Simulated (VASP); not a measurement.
# K3AlCl6 (Fm-3m) in VASP: single point with LDA

Aim: the single point of K3AlCl6 with LDA.

Program: VASP 6.6.1. These are calculated values, not measurements. Logs are shortened: lines on timing, memory, paths and dates and some standing lists are left out, and cuts for length are marked.

**1. The cell of the first run**

It takes space group Fm-3m (No. 225, cubic). The conventional cell has a = 10.608 Å, b = 10.608 Å, c = 10.608 Å, α = 90.00°, β = 90.00°, γ = 90.00°. K (site symmetry -43m) has 12 Cl at 3.76 Å and 4 K at 4.59 Å and 4 Al at 4.59 Å within 4.9 Å. Within 3.9 Å of K (site symmetry m-3m) lie 6 Cl at 2.96 Å. Within 3.1 Å of Al (site symmetry m-3m) lie 6 Cl at 2.34 Å. Cl (site symmetry 4mm) has 1 Al at 2.34 Å and 1 K at 2.96 Å within 3.1 Å.

**2. Single point, LDA**

File POSCAR:

```
K3AlCl6
1.0
    0.0000000000      5.3039000000      5.3039000000
    5.3039000000      0.0000000000      5.3039000000
    5.3039000000      5.3039000000      0.0000000000
K Al Cl
3 1 6
Direct
    0.7500000000      0.7500000000      0.7500000000
    0.2500000000      0.2500000000      0.2500000000
    0.5000000000      0.5000000000      0.5000000000
    0.0000000000      0.0000000000      0.0000000000
    0.7793740000      0.2206260000      0.2206260000
    0.2206260000      0.2206260000      0.7793740000
    0.2206260000      0.7793740000      0.7793740000
    0.2206260000      0.7793740000      0.2206260000
    0.7793740000      0.2206260000      0.7793740000
    0.7793740000      0.7793740000      0.2206260000
```

File INCAR.step1:

```
SYSTEM = K3AlCl6
PREC = Accurate
ENCUT = 400
EDIFF = 1E-6
ISMEAR = 0
SIGMA = 0.01
LREAL = .FALSE.
LASPH = .TRUE.
NELM = 120
ALGO = Normal
ISIF = 2
LWAVE = .FALSE.
LCHARG = .TRUE.
GGA = CA
NBANDS = 47
GGA_COMPAT = .FALSE.
NEDOS = 2001
LORBIT = 11
```

File KPOINTS.step1:

```
Automatic mesh
0
G
  4 4 4
  0 0 0
```

File INCAR.step2:

```
SYSTEM = K3AlCl6
PREC = Accurate
ENCUT = 400
EDIFF = 1E-6
ISMEAR = -5
SIGMA = 0.01
LREAL = .FALSE.
LASPH = .TRUE.
NELM = 120
ALGO = Normal
ISIF = 2
LWAVE = .FALSE.
LCHARG = .FALSE.
GGA = CA
LORBIT = 11
NBANDS = 47
NEDOS = 1001
ICHARG = 11
GGA_COMPAT = .FALSE.
```

File KPOINTS.step2:

```
Automatic mesh
0
G
  6 6 6
  0 0 0
```

Potentials or basis: VASP PAW LDA potentials, release 64 (K_sv, Al, Cl).

Started as:

```
$ cat potpaw_LDA.64/K_sv/POTCAR potpaw_LDA.64/Al/POTCAR potpaw_LDA.64/Cl/POTCAR > POTCAR
$ cp INCAR.step1 INCAR
$ cp KPOINTS.step1 KPOINTS
$ mpirun -np 1 vasp_std > vasp.out
$ cp INCAR.step2 INCAR
$ cp KPOINTS.step2 KPOINTS
$ mpirun -np 1 vasp_std > vasp.out
```

OUTCAR:

```text
SYSTEM = K3AlCl6
   PREC = Accurate
   ENCUT = 400
   EDIFF = 1E-6
   ISMEAR = -5
   LREAL = .FALSE.
   LASPH = .TRUE.
   NELM = 120
   ISIF = 2
   GGA = CA
   LORBIT = 11
   ICHARG = 11

 ion  position               nearest neighbor table
   1  0.750  0.750  0.750-
   2  0.250  0.250  0.250-
   3  0.500  0.500  0.500-   5 2.96   6 2.96   7 2.96   8 2.96   9 2.96  10 2.96
   4  0.000  0.000  0.000-   5 2.34   6 2.34   7 2.34   8 2.34   9 2.34  10 2.34
   5  0.779  0.221  0.221-   4 2.34   3 2.96
   6  0.221  0.221  0.779-   4 2.34   3 2.96
   7  0.221  0.779  0.779-   4 2.34   3 2.96
   8  0.221  0.779  0.221-   4 2.34   3 2.96
   9  0.779  0.221  0.779-   4 2.34   3 2.96
  10  0.779  0.779  0.221-   4 2.34   3 2.96

  LATTYP: Found a face centered cubic cell.
 ALAT       =    10.6078000000

  Lattice vectors:

 A1 = (   0.0000000000,   5.3039000000,   5.3039000000)
 A2 = (   5.3039000000,   0.0000000000,   5.3039000000)
 A3 = (   5.3039000000,   5.3039000000,   0.0000000000)

Analysis of symmetry for initial positions (statically):
=====================================================================
 Subroutine PRICEL returns:
 Original cell was already a primitive cell.

 Routine SETGRP: Setting up the symmetry group for a
 face centered cubic supercell.

 Subroutine GETGRP returns: Found 48 space group operations
 (whereof 48 operations were pure point group operations)
 out of a pool of 48 trial point group operations.

The static configuration has the point symmetry O_h .

Analysis of symmetry for dynamics (positions and initial velocities):
=====================================================================
 Subroutine PRICEL returns:
 Original cell was already a primitive cell.

 Routine SETGRP: Setting up the symmetry group for a
 face centered cubic supercell.

 Subroutine GETGRP returns: Found 48 space group operations
 (whereof 48 operations were pure point group operations)
 out of a pool of 48 trial point group operations.

The dynamic configuration has the point symmetry O_h .

 Subroutine INISYM returns: Found 48 space group operations
 (whereof 48 operations are pure point group operations),
 and found     1 'primitive' translations

----------------------------------------------------------------------------------------

                                     Primitive cell

  volume of cell :     298.4118

  direct lattice vectors                    reciprocal lattice vectors
     0.000000000  5.303900000  5.303900000    -0.094270254  0.094270254  0.094270254
     5.303900000  0.000000000  5.303900000     0.094270254 -0.094270254  0.094270254
     5.303900000  5.303900000  0.000000000     0.094270254  0.094270254 -0.094270254

  length of vectors
     7.500847313  7.500847313  7.500847313     0.163280870  0.163280870  0.163280870

  position of ions in fractional coordinates (direct lattice)
     0.750000000  0.750000000  0.750000000
     0.250000000  0.250000000  0.250000000
     0.500000000  0.500000000  0.500000000
     0.000000000  0.000000000  0.000000000
     0.779374000  0.220626000  0.220626000
     0.220626000  0.220626000  0.779374000
     0.220626000  0.779374000  0.779374000
     0.220626000  0.779374000  0.220626000
     0.779374000  0.220626000  0.779374000
     0.779374000  0.779374000  0.220626000

  ion indices of the primitive-cell ions
   primitive index   ion index
                 1           1
                 2           2
                 3           3
                 4           4
                 5           5
                 6           6
                 7           7
                 8           8
                 9           9
                10          10

----------------------------------------------------------------------------------------

 KPOINTS: Automatic mesh

Automatic generation of k-mesh.
 Grid dimensions read from file:
 generate k-points for:    6    6    6

 Generating k-lattice:

  Cartesian coordinates                     Fractional coordinates (reciprocal lattice)
    -0.015711709  0.015711709  0.015711709     0.166666667  0.000000000  0.000000000
     0.015711709 -0.015711709  0.015711709     0.000000000  0.166666667  0.000000000
     0.015711709  0.015711709 -0.015711709     0.000000000  0.000000000  0.166666667

  Length of vectors
     0.027213478  0.027213478  0.027213478

  Shift w.r.t. Gamma in fractional coordinates (k-lattice)
     0.000000000  0.000000000  0.000000000

 TETIRR: Found     35 inequivalent tetrahedra from     1296

 Subroutine IBZKPT returns following result:
 ===========================================

 Found     16 irreducible k-points:

 Following reciprocal coordinates:
            Coordinates               Weight
  0.000000  0.000000  0.000000      1.000000
  0.166667  0.000000  0.000000      8.000000
  0.333333  0.000000  0.000000      8.000000
  0.500000  0.000000  0.000000      4.000000
  0.166667  0.166667  0.000000      6.000000
  0.333333  0.166667  0.000000     24.000000
[... 8 lines left out ...]
 -0.333333  0.333333  0.166667     24.000000
 -0.333333  0.500000  0.166667     12.000000
   k-points           NKPTS =     16   k-points in BZ     NKDIM =     16   number of bands    NBANDS=     47
   number of dos      NEDOS =   1001   number of ions     NIONS =     10
   total plane-waves  NPLWV = 125000
   dimension x,y,z NGX =    50 NGY =   50 NGZ =   50
   dimension x,y,z NGXF=   100 NGYF=  100 NGZF=  100
   ions per type =               3   1   6
   NGX,Y,Z   is equivalent  to a cutoff of  11.08, 11.08, 11.08 a.u.
   NGXF,Y,Z  is equivalent  to a cutoff of  22.16, 22.16, 22.16 a.u.
 SYSTEM =  K3AlCl6
   PREC   = accura    normal or accurate (medium, high low for compatibility)
   ISTART =      0    job   : 0-new  1-cont  2-samecut
   ICHARG =     11    charge: 1-file 2-atom 10-const
   ISPIN  =      1    spin polarized calculation?
   LNONCOLLINEAR =      F non collinear calculations
   LSORBIT =      F    spin-orbit coupling
   LASPH  =      T    aspherical Exc in radial PAW
   ENCUT  =  400.0 eV  29.40 Ry    5.42 a.u.  12.23 12.23 12.23*2*pi/ulx,y,z
   NELM   =    120;   NELMIN=  2; NELMDL=  0     # of ELM steps
   EDIFF  = 0.1E-05   stopping-criterion for ELM
   LREAL  =      F    real-space projection
   EDIFFG = 0.1E-04   stopping-criterion for IOM
   NSW    =      0    number of steps for IOM
   IBRION =     -1    ionic relax: 0-MD 1-quasi-New 2-CG
   NFREE  =      0    steps in history (QN), initial steepest desc. (CG)
   ISIF   =      2    stress and relaxation
   ISYM   =      2    0-nonsym 1-usesym 2-fastsym
   POTIM  = 0.5000    time-step for ionic-motion
   TEBEG  =    0.0;   TEEND  =   0.0 temperature during run
   PSTRESS=    0.0 pullay stress
   NELECT =      72.0000    total number of electrons
   NUPDOWN=      -1.0000    fix difference up-down
   EMIN   =  10.00;   EMAX   =-10.00  energy-range for DOS
   EFERMI =   0.00;   METHOD = LEGACY
   ISMEAR =    -5;   SIGMA  =   0.01  broadening in eV -4-tet -1-fermi 0-gaus
   EFERMI_NEDOS =   21; number of points for ismear=-14 and -15
   IALGO  =     38    algorithm
   IMIX   =      4    mixing-type and parameters
     AMIX     =   0.40;   BMIX     =  1.00
     AMIX_MAG =   1.60;   BMIX_MAG =  1.00
  volume/ion in A,a.u.               =      29.84       201.38
  Fermi-wavevector in a.u.,A,eV,Ry     =   1.019171  1.925954 14.132498  1.038709
  Thomas-Fermi vector in A             =   2.152670
   LORBIT       =     11    0 simple, 1 ext, 2 COOP (PROOUT), +10 PAW based schemes
   GGA     = CA    functional components
   LHFCALC =     F    Hartree Fock is set to
   AEXX    =    0.0000 exact exchange contribution
   IVDW    =     0    specifies the selected vdW correction
   LEPSILON=     F    determine dielectric tensor
   LRPA    =     F    only Hartree local field effects (RPA)
 non-spin polarized calculation
 Fermi weights with tetrahedron method with Bloechl corrections
  energy-cutoff  :      400.00
  volume of cell :      298.41
 maximum number of plane-waves:      5521
 NGX is ok and might be reduce to    50

 number of electron      71.9999994 magnetization

 Free energy of the ion-electron system (eV)
  ---------------------------------------------------
  ext. energy  EPLUGINS =         0.00000000
  ---------------------------------------------------
  free energy    TOTEN  =       -38.89866068 eV

  energy without entropy =      -38.89866068  energy(sigma->0) =      -38.89866068

 E-fermi :  -0.9907     XC(G=0):  -8.1093

 val. band max:       -0.9924189258   @ k =   0.0000   0.0000   0.0000
 cond. band min:       3.0927335450   @ k =   0.0000   0.0000   0.0000
 fundamental gap:      4.0851524708
 Fermi energy:        -0.9907379645

 k-point     1 :       0.0000    0.0000    0.0000
  band No.  band energies     occupation
      1     -29.1441      2.00000
      2     -29.1433      2.00000
      3     -28.3356      2.00000
      4     -14.6502      2.00000
      5     -14.0160      2.00000
      6     -14.0160      2.00000
[... 39 lines left out ...]
     46       5.8180      0.00000
     47       5.8180      0.00000
[... 748 lines left out ...]
     46       7.0224      0.00000
     47       7.0774      0.00000

------------------------ aborting loop because EDIFF is reached ----------------------------------------

  FORCE on cell =-STRESS in cart. coord.  units (eV):
  Direction    XX          YY          ZZ          XY          YZ          ZX
  --------------------------------------------------------------------------------------
  -------------------------------------------------------------------------------------
  Total       -4.9426135     -4.9426135     -4.9426135      0.0000000     -0.0000000      0.0000000
  in kB      -26.5369652    -26.5369652    -26.5369652      0.0000000     -0.0000000      0.0000000
  external PRESSURE =     -26.5369652 kB  Pullay stress =       0.0000000 kB

 VOLUME and BASIS-vectors are now :
 -----------------------------------------------------------------------------
  energy-cutoff  :      400.00
  volume of cell :      298.41
      direct lattice vectors                 reciprocal lattice vectors
     0.000000000  5.303900000  5.303900000    -0.094270254  0.094270254  0.094270254
     5.303900000  0.000000000  5.303900000     0.094270254 -0.094270254  0.094270254
     5.303900000  5.303900000  0.000000000     0.094270254  0.094270254 -0.094270254

 POSITION                                       TOTAL-FORCE (eV/Angst)
 -----------------------------------------------------------------------------------
      7.95585      7.95585      7.95585        -0.000000     -0.000000      0.000000
      2.65195      2.65195      2.65195         0.000000      0.000000      0.000000
      5.30390      5.30390      5.30390        -0.000000      0.000000      0.000000
      0.00000      0.00000      0.00000        -0.000000      0.000000      0.000000
      2.34036      5.30390      5.30390        -0.153856      0.000000      0.000000
      5.30390      5.30390      2.34036        -0.000000      0.000000     -0.153856
      8.26744      5.30390      5.30390         0.153856      0.000000      0.000000
      5.30390      2.34036      5.30390        -0.000000     -0.153856      0.000000
      5.30390      8.26744      5.30390        -0.000000      0.153856      0.000000
      5.30390      5.30390      8.26744        -0.000000      0.000000      0.153856
 -----------------------------------------------------------------------------------
    total drift:                                0.000000      0.000000      0.000000

  FREE ENERGIE OF THE ION-ELECTRON SYSTEM (eV)
  ---------------------------------------------------
  free  energy   TOTEN  =       -38.8986606821 eV

  energy  without entropy=      -38.8986606821  energy(sigma->0) =      -38.89866068

 total charge

# of ion       s       p       d       tot
------------------------------------------
    1        1.946   5.551   0.008   7.504
    2        1.946   5.551   0.008   7.504
    3        1.957   5.566   0.037   7.560
    4        0.314   0.318   0.000   0.632
    5        1.590   3.534   0.000   5.124
    6        1.590   3.534   0.000   5.124
    7        1.590   3.534   0.000   5.124
    8        1.590   3.534   0.000   5.124
    9        1.590   3.534   0.000   5.124
   10        1.590   3.534   0.000   5.124
--------------------------------------------------
tot         15.700  38.188   0.053  53.942
```

Wall time 4.4 min (1 thread of Intel Xeon (Emerald Rapids), shared host); peak memory 0.3 GiB.

Results:

| Quantity | Value |
| --- | --- |
| Valence electrons inside the program's atomic spheres | K 7.50, 7.56 (each value once); Al 0.63; Cl 5.12 |
